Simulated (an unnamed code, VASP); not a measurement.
**Two plane-wave programs on K**

Contents of INCAR:

```
SYSTEM = K
  PREC = Accurate
  ENCUT = 520
  EDIFF = 1E-6
  ISMEAR = -1
  SIGMA = 0.1
  LREAL = .FALSE.
  LASPH = .TRUE.
  NELM = 80
  ALGO = Normal
  ISIF = 2
  LWAVE = .FALSE.
  LCHARG = .TRUE.
  GGA = CA
  LELF = .TRUE.
  LVHAR = .TRUE.
  NBANDS = 16
```

The input KPOINTS:

```
Automatic mesh
0
G
  9 9 5
  0 0 0
```

POSCAR

```
K
1.0
    4.5097235529      0.0000000000      0.0000000000
   -2.2548617764      3.9055351608      0.0000000000
    0.0000000000      0.0000000000      7.3432115612
K
2
Direct
    0.3333333333      0.6666666667      0.2500000000
    0.6666666667      0.3333333333      0.7500000000
```

Input for the unnamed code:

```yaml
crystal:
  lattice:
    - [4.5097235529, 0.0, 0.0]
    - [-2.2548617764, 3.9055351608, 0.0]
    - [0.0, 0.0, 7.3432115612]
  atoms:
    - { symbol: K, position: [0.3333333333, 0.6666666667, 0.25] }
    - { symbol: K, position: [0.6666666667, 0.3333333333, 0.75] }
hamiltonian:
  xc: lda
  pseudopotentials:
    kind: paw
    paw:
      K: "pseudopotentials/K.paw"
basis:
  ecutwfc: 420
  fft_grid_basis: typed
kpoints:
  mp_grid: { grid: [9, 9, 5], shift: [0, 0, 0] }
magnetization:
  spin_polarized: false
scf:
  occupations: { method: fermi_dirac, width: 0.1 }
  lower_state_search: "off"
output:
  stress: true
```

Alike in both runs: task single point; functional LDA; k mesh 9 × 9 × 5; occupations fermi-dirac, width 0.1 eV; no spin polarisation.

```csv
,VASP,unnamed code
version,VASP 6.6.1,unnamed code
potentials or method,"VASP PAW LDA potentials, release 64 (K_sv), cutoff 520 eV","plane waves (420 eV) with PAW, scalar-relativistic"
valence electrons in the cell,18,18
```

```csv
,VASP,unnamed code,unnamed code less VASP
pressure (GPa),0.0,0.0,+0.01
"traceless stress, the component that is largest in VASP (GPa)",0.06,0.06,0.000
```

LDA's correlation is that of Perdew and Zunger in VASP and of Perdew and Wang (1992) in the unnamed code.
